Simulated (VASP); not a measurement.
# Fe (Fd-3m) in VASP: notebook

Fe is run at these levels: PBE; tasks: single point.

All numbers are computed with VASP 6.6.1; they aren't measurements. Logs are shortened: lines on timing, memory, paths and dates and some standing lists are left out, and cuts for length are marked.

## 1. The cell of the first run

The structure is cubic, space group Fd-3m (No. 227). The conventional cell has a = 4.872 Å, b = 4.872 Å, c = 4.872 Å, α = 90.00°, β = 90.00°, γ = 90.00°. Fe (site symmetry -43m) has 4 Fe at 2.11 Å within 2.8 Å.

This isn't the form of Fe at room conditions, which is bcc.

## 2. Single point, PBE, collinear spin, ferromagnetic start

The input, INCAR:

```
PREC = Accurate
ENCUT = 520
EDIFF = 1E-6
ISMEAR = 0
SIGMA = 0.2
LREAL = F
LASPH = T
NELM = 150
ALGO = Normal
ISIF = 2
LWAVE = F
LCHARG = F
ISPIN = 2
MAGMOM = 3 3
LORBIT = 11
LMAXMIX = 4
GGA = PE
NBANDS = 19
```

The input, KPOINTS:

```
regular mesh
0
Gamma
  13 13 13
```

The input, POSCAR:

```
Fe
1.0
    0.0000000000      2.4361501089      2.4361501089
    2.4361501089      0.0000000000      2.4361501089
    2.4361501089      2.4361501089      0.0000000000
Fe
2
Direct
    0.0000000000      0.0000000000      0.0000000000
    0.2500000000      0.2500000000      0.2500000000
```

Potentials or basis: VASP PAW PBE potentials, release 64 (Fe).

Command:

```
cat potpaw_PBE.64/Fe/POTCAR > POTCAR
mpirun -np 1 vasp_std > vasp.out
```

OUTCAR:

```text
PREC = Accurate
   ENCUT = 520
   EDIFF = 1E-6
   ISMEAR = 0
   LREAL = F
   LASPH = T
   NELM = 150
   ISIF = 2
   ISPIN = 2
   LORBIT = 11
   GGA = PE

 ion  position               nearest neighbor table
   1  0.000  0.000  0.000-   2 2.11   2 2.11   2 2.11   2 2.11
   2  0.250  0.250  0.250-   1 2.11   1 2.11   1 2.11   1 2.11

  LATTYP: Found a face centered cubic cell.
 ALAT       =     4.8723002178

  Lattice vectors:

 A1 = (   0.0000000000,   2.4361501089,   2.4361501089)
 A2 = (   2.4361501089,   0.0000000000,   2.4361501089)
 A3 = (   2.4361501089,   2.4361501089,   0.0000000000)

Analysis of symmetry for initial positions (statically):
=====================================================================
 Subroutine PRICEL returns:
 Original cell was already a primitive cell.

 Routine SETGRP: Setting up the symmetry group for a
 face centered cubic supercell.

 Subroutine GETGRP returns: Found 48 space group operations
 (whereof 24 operations were pure point group operations)
 out of a pool of 48 trial point group operations.

The static configuration has the point symmetry T_d .
 The point group associated with its full space group is O_h .

Analysis of symmetry for dynamics (positions and initial velocities):
=====================================================================
 Subroutine PRICEL returns:
 Original cell was already a primitive cell.

 Routine SETGRP: Setting up the symmetry group for a
 face centered cubic supercell.

 Subroutine GETGRP returns: Found 48 space group operations
 (whereof 24 operations were pure point group operations)
 out of a pool of 48 trial point group operations.

The dynamic configuration has the point symmetry T_d .
 The point group associated with its full space group is O_h .

Analysis of structural, dynamic, and magnetic symmetry:
=====================================================================
 Subroutine PRICEL returns:
 Original cell was already a primitive cell.

 Routine SETGRP: Setting up the symmetry group for a
 face centered cubic supercell.

 Subroutine GETGRP returns: Found 48 space group operations
 (whereof 24 operations were pure point group operations)
 out of a pool of 48 trial point group operations.

The overall configuration has the point symmetry T_d .
 The point group associated with its full space group is O_h .

 Subroutine INISYM returns: Found 48 space group operations
 (whereof 24 operations are pure point group operations),
 and found     1 'primitive' translations

----------------------------------------------------------------------------------------

                                     Primitive cell

  volume of cell :      28.9163

  direct lattice vectors                    reciprocal lattice vectors
     0.000000000  2.436150109  2.436150109    -0.205241868  0.205241868  0.205241868
     2.436150109  0.000000000  2.436150109     0.205241868 -0.205241868  0.205241868
     2.436150109  2.436150109  0.000000000     0.205241868  0.205241868 -0.205241868

  length of vectors
     3.445236524  3.445236524  3.445236524     0.355489344  0.355489344  0.355489344

  position of ions in fractional coordinates (direct lattice)
     0.000000000  0.000000000  0.000000000
     0.250000000  0.250000000  0.250000000

  ion indices of the primitive-cell ions
   primitive index   ion index
                 1           1
                 2           2

----------------------------------------------------------------------------------------

 KPOINTS: regular mesh

Automatic generation of k-mesh.
 Grid dimensions read from file:
 generate k-points for:   13   13   13

 Generating k-lattice:

  Cartesian coordinates                     Fractional coordinates (reciprocal lattice)
    -0.015787836  0.015787836  0.015787836     0.076923077  0.000000000  0.000000000
     0.015787836 -0.015787836  0.015787836     0.000000000  0.076923077  0.000000000
     0.015787836  0.015787836 -0.015787836     0.000000000  0.000000000  0.076923077

  Length of vectors
     0.027345334  0.027345334  0.027345334

  Shift w.r.t. Gamma in fractional coordinates (k-lattice)
     0.000000000  0.000000000  0.000000000

 Subroutine IBZKPT returns following result:
 ===========================================

 Found     84 irreducible k-points:

 Following reciprocal coordinates:
            Coordinates               Weight
  0.000000  0.000000  0.000000      1.000000
  0.076923  0.000000  0.000000      8.000000
  0.153846  0.000000  0.000000      8.000000
  0.230769  0.000000  0.000000      8.000000
  0.307692  0.000000  0.000000      8.000000
  0.384615  0.000000  0.000000      8.000000
[... 16 lines left out ...]
  0.384615  0.153846  0.000000     24.000000
  0.461538  0.153846  0.000000     24.000000
 [... further k-points ...]
   k-points           NKPTS =     84   k-points in BZ     NKDIM =     84   number of bands    NBANDS=     19
   number of dos      NEDOS =    301   number of ions     NIONS =      2
   total plane-waves  NPLWV =  21952
   dimension x,y,z NGX =    28 NGY =   28 NGZ =   28
   dimension x,y,z NGXF=    56 NGYF=   56 NGZF=   56
   ions per type =               2
   NGX,Y,Z   is equivalent  to a cutoff of  13.51, 13.51, 13.51 a.u.
   NGXF,Y,Z  is equivalent  to a cutoff of  27.02, 27.02, 27.02 a.u.
 SYSTEM =  unknown system
   PREC   = accura    normal or accurate (medium, high low for compatibility)
   ISTART =      0    job   : 0-new  1-cont  2-samecut
   ICHARG =      2    charge: 1-file 2-atom 10-const
   ISPIN  =      2    spin polarized calculation?
   LNONCOLLINEAR =      F non collinear calculations
   LSORBIT =      F    spin-orbit coupling
   LASPH  =      T    aspherical Exc in radial PAW
   ENCUT  =  520.0 eV  38.22 Ry    6.18 a.u.   6.41  6.41  6.41*2*pi/ulx,y,z
   NELM   =    150;   NELMIN=  2; NELMDL= -5     # of ELM steps
   EDIFF  = 0.1E-05   stopping-criterion for ELM
   LREAL  =      F    real-space projection
[... 7 lines left out ...]
   TEBEG  =    0.0;   TEEND  =   0.0 temperature during run
   PSTRESS=    0.0 pullay stress
   NELECT =      16.0000    total number of electrons
   NUPDOWN=      -1.0000    fix difference up-down
   EMIN   =  10.00;   EMAX   =-10.00  energy-range for DOS
   EFERMI =   0.00;   METHOD = LEGACY
   ISMEAR =     0;   SIGMA  =   0.20  broadening in eV -4-tet -1-fermi 0-gaus
   EFERMI_NEDOS =   21; number of points for ismear=-14 and -15
   IALGO  =     38    algorithm
   IMIX   =      4    mixing-type and parameters
     AMIX     =   0.40;   BMIX     =  1.00
     AMIX_MAG =   1.60;   BMIX_MAG =  1.00
  volume/ion in A,a.u.               =      14.46        97.57
  Fermi-wavevector in a.u.,A,eV,Ry     =   1.344005  2.539801 24.576865  1.806349
  Thomas-Fermi vector in A             =   2.472033
   LORBIT       =     11    0 simple, 1 ext, 2 COOP (PROOUT), +10 PAW based schemes
   GGA     = PE    functional components
   LHFCALC =     F    Hartree Fock is set to
   AEXX    =    0.0000 exact exchange contribution
   IVDW    =     0    specifies the selected vdW correction
   LEPSILON=     F    determine dielectric tensor
   LRPA    =     F    only Hartree local field effects (RPA)
 spin polarized calculation
 Gauss-broadening in eV      SIGMA  =   0.20
  energy-cutoff  :      520.00
  volume of cell :       28.92
 maximum number of plane-waves:       794
 NGX is ok and might be reduce to    28
   NGX = 13   NGY = 13   NGZ = 13

 number of electron      16.0000008 magnetization      -0.0073896

 number of electron      16.0000008 magnetization       0.0000447

 Free energy of the ion-electron system (eV)
  ---------------------------------------------------
  ext. energy  EPLUGINS =         0.00000000
  ---------------------------------------------------
  free energy    TOTEN  =       -14.01758231 eV

  energy without entropy =      -13.96639517  energy(sigma->0) =      -13.99198874

 E-fermi :   3.6061     XC(G=0): -11.5181

 val. band max:        3.5936173843   @ k =   0.3846   0.0000   0.0000
 cond. band min:       3.6176625370   @ k =   0.2308   0.2308   0.0000
 fundamental gap:      0.0240451527
 Fermi energy:         3.6060948212

 spin component 1

 k-point     1 :       0.0000    0.0000    0.0000
  band No.  band energies     occupation
      1      -3.0506      1.00000
      2       0.8645      1.00000
      3       0.8645      1.00000
      4       1.1647      1.00000
      5       1.1647      1.00000
      6       1.1647      1.00000
[... 11 lines left out ...]
     18      19.4290      0.00000
     19      20.6365      0.00000

 k-point     2 :       0.0769    0.0000    0.0000
  band No.  band energies     occupation
      1      -2.9285      1.00000
      2       0.7938      1.00000
      3       0.7938      1.00000
      4       1.1716      1.00000
      5       1.2679      1.00000
      6       1.2679      1.00000
[... 11 lines left out ...]
     18      20.2462      0.00000
     19      21.5599      0.00000

 k-point     3 :       0.1538    0.0000    0.0000
  band No.  band energies     occupation
      1      -2.5695      1.00000
      2       0.7067      1.00000
      3       0.7067      1.00000
      4       1.1995      1.00000
      5       1.4318      1.00000
      6       1.4318      1.00000
[... 11 lines left out ...]
     18      20.5724      0.00000
     19      20.5724      0.00000

 k-point     4 :       0.2308    0.0000    0.0000
  band No.  band energies     occupation
      1      -1.9988      1.00000
      2       0.6759      1.00000
      3       0.6759      1.00000
      4       1.2629      1.00000
      5       1.5292      1.00000
      6       1.5292      1.00000
[... 407 lines left out ...]
     18      21.9191      0.00000
     19      23.5789      0.00000

 k-point    23 :       0.3846    0.1538    0.0000
  band No.  band energies     occupation
      1      -0.6687      1.00000
      2       0.2966      1.00000
      3       1.1912      1.00000
      4       1.2599      1.00000
      5       1.3154      1.00000
      6       1.8424      1.00000
[... 11 lines left out ...]
     18      21.3024      0.00000
     19      23.5861      0.00000

 k-point    24 :       0.4615    0.1538    0.0000
  band No.  band energies     occupation
      1      -0.0090      1.00000
      2       0.3515      1.00000
      3       1.1073      1.00000
      4       1.1808      1.00000
      5       1.3694      1.00000
      6       1.7860      1.00000
[... 11 lines left out ...]
     18      21.9757      0.00000
     19      23.6703      0.00000

 [... further k-points ...]

 spin component 2

 k-point     1 :       0.0000    0.0000    0.0000
  band No.  band energies     occupation
      1      -3.0506      1.00000
      2       0.8646      1.00000
      3       0.8646      1.00000
      4       1.1647      1.00000
      5       1.1647      1.00000
      6       1.1647      1.00000
[... 11 lines left out ...]
     18      19.4292      0.00000
     19      20.6367      0.00000

 k-point     2 :       0.0769    0.0000    0.0000
  band No.  band energies     occupation
      1      -2.9285      1.00000
      2       0.7939      1.00000
      3       0.7939      1.00000
      4       1.1717      1.00000
      5       1.2679      1.00000
      6       1.2679      1.00000
[... 11 lines left out ...]
     18      20.2463      0.00000
     19      21.5600      0.00000

 k-point     3 :       0.1538    0.0000    0.0000
  band No.  band energies     occupation
      1      -2.5695      1.00000
      2       0.7068      1.00000
      3       0.7068      1.00000
      4       1.1995      1.00000
      5       1.4318      1.00000
      6       1.4318      1.00000
[... 11 lines left out ...]
     18      20.5724      0.00000
     19      20.5728      0.00000

 k-point     4 :       0.2308    0.0000    0.0000
  band No.  band energies     occupation
      1      -1.9988      1.00000
      2       0.6760      1.00000
      3       0.6760      1.00000
      4       1.2629      1.00000
      5       1.5292      1.00000
      6       1.5292      1.00000
[... 407 lines left out ...]
     18      21.9190      0.00000
     19      23.5790      0.00000

 k-point    23 :       0.3846    0.1538    0.0000
  band No.  band energies     occupation
      1      -0.6687      1.00000
      2       0.2966      1.00000
      3       1.1912      1.00000
      4       1.2599      1.00000
      5       1.3155      1.00000
      6       1.8424      1.00000
[... 11 lines left out ...]
     18      21.3024      0.00000
     19      23.5861      0.00000

 k-point    24 :       0.4615    0.1538    0.0000
  band No.  band energies     occupation
      1      -0.0090      1.00000
      2       0.3515      1.00000
      3       1.1074      1.00000
      4       1.1808      1.00000
      5       1.3695      1.00000
      6       1.7861      1.00000
[... 11 lines left out ...]
     18      21.9758      0.00000
     19      23.6704      0.00000

 [... further k-points ...]

------------------------ aborting loop because EDIFF is reached ----------------------------------------

  FORCE on cell =-STRESS in cart. coord.  units (eV):
  Direction    XX          YY          ZZ          XY          YZ          ZX
  --------------------------------------------------------------------------------------
  -------------------------------------------------------------------------------------
  Total       -0.2243634     -0.2243634     -0.2243634      0.0000000      0.0000000      0.0000000
  in kB      -12.4314098    -12.4314098    -12.4314098      0.0000000      0.0000000      0.0000000
  external PRESSURE =     -12.4314098 kB  Pullay stress =       0.0000000 kB

 VOLUME and BASIS-vectors are now :
 -----------------------------------------------------------------------------
  energy-cutoff  :      520.00
  volume of cell :       28.92
      direct lattice vectors                 reciprocal lattice vectors
     0.000000000  2.436150109  2.436150109    -0.205241868  0.205241868  0.205241868
     2.436150109  0.000000000  2.436150109     0.205241868 -0.205241868  0.205241868
     2.436150109  2.436150109  0.000000000     0.205241868  0.205241868 -0.205241868

 POSITION                                       TOTAL-FORCE (eV/Angst)
 -----------------------------------------------------------------------------------
      0.00000      0.00000      0.00000         0.000000      0.000000      0.000000
      1.21808      1.21808      1.21808        -0.000000     -0.000000     -0.000000
 -----------------------------------------------------------------------------------
    total drift:                                0.000000      0.000000      0.000000

  FREE ENERGIE OF THE ION-ELECTRON SYSTEM (eV)
  ---------------------------------------------------
  free  energy   TOTEN  =       -14.0175823136 eV

  energy  without entropy=      -13.9663951739  energy(sigma->0) =      -13.99198874

 total charge

# of ion       s       p       d       tot
------------------------------------------
    1        0.584   0.437   6.461   7.482
    2        0.584   0.437   6.461   7.482
--------------------------------------------------
tot          1.169   0.873  12.922  14.964

 magnetization (x)

# of ion       s       p       d       tot
------------------------------------------
    1       -0.000  -0.000   0.000   0.000
    2       -0.000  -0.000   0.000   0.000
--------------------------------------------------
tot         -0.000  -0.000   0.000   0.000
```

Wall time 46 s (1 thread of Intel Xeon 6975P-C (Granite Rapids), shared host); peak memory 0.21 GiB.

Results:

```yaml
Free_energy: -14.0176 eV
Pressure: -1.2 GPa
Band_gap_on_the_k_mesh: zero (filled and empty bands overlap)
Net_moment: 0.00 μB per cell
Valence_electrons_inside_the_program's_atomic_spheres: Fe 7.48
```

Levels at points of the mesh, in eV from the Fermi level:
Spin up:
```csv
k point,band 4,band 5,band 6,band 7,band 8,band 9,band 10,band 11,band 12,band 13
"(0.00, 0.00, 0.00)",-2.44,-2.44,-2.44,-0.40,-0.40,-0.40,1.23,1.23,14.29,14.29
```
Spin down:
```
           k point  band 5  band 6  band 7  band 8  band 9  band 10  band 11  band 12
(0.00, 0.00, 0.00)   -2.44   -2.44   -0.40   -0.40   -0.40     1.23     1.23    14.29
```

## 3. Single point, PBE, collinear spin, ferromagnetic start

The input, INCAR:

```
PREC     = Accurate       # precision mode
ENCUT    = 520            # plane-wave cutoff, eV
EDIFF    = 1E-6           # SCF threshold, eV
ISMEAR   = -1             # smearing method
SIGMA    = 0.15           # smearing width, eV
LREAL    = False          # projectors in reciprocal space
LASPH    = True           # aspherical terms in the spheres
NELM     = 150            # most SCF steps
ALGO     = Normal         # electronic algorithm
ISIF     = 2              # what is computed and relaxed
LWAVE    = False          # write WAVECAR
LCHARG   = True           # write CHGCAR
ISPIN    = 2              # spin polarisation
MAGMOM   = 3 3            # initial moments
LORBIT   = 11             # projections on sites
LMAXMIX  = 4              # l up to which the mixer works
GGA      = PE             # functional
LELF     = True           # ELF
LVHAR    = True         
NBANDS   = 19             # bands
```

KPOINTS is that of step 2.

POSCAR is that of step 2.

Potentials or basis: VASP PAW PBE potentials, release 64 (Fe).

Command:

```
cat potpaw_PBE.64/Fe/POTCAR > POTCAR
mpirun -np 1 vasp_std > vasp.out
```

Run time: 50 s. Hardware: 1 thread of Intel Xeon 6975P-C (Granite Rapids), shared host; peak memory 0.21 GiB.

Results (log left out):

```yaml
Free_energy: -14.0865 eV
Pressure: -0.8 GPa
Band_gap_on_the_k_mesh: zero (filled and empty bands overlap)
Net_moment: 0.00 μB per cell
Valence_electrons_inside_the_program's_atomic_spheres: Fe 7.48
```

Levels at points of the mesh, in eV from the Fermi level:
Spin up:
```tsv
k point	band 6	band 7	band 8	band 9	band 10	band 11
(0.00, 0.00, 0.00)	-2.46	-0.41	-0.41	-0.41	1.21	1.21
```
Spin down:
| k point | band 4 | band 5 | band 6 | band 7 | band 8 | band 9 | band 10 | band 11 | band 12 | band 13 |
| --- | --- | --- | --- | --- | --- | --- | --- | --- | --- | --- |
| (0.00, 0.00, 0.00) | -2.46 | -2.46 | -2.46 | -0.41 | -0.41 | -0.41 | 1.21 | 1.21 | 14.27 | 14.27 |

(Continued in part 2 of 2.)
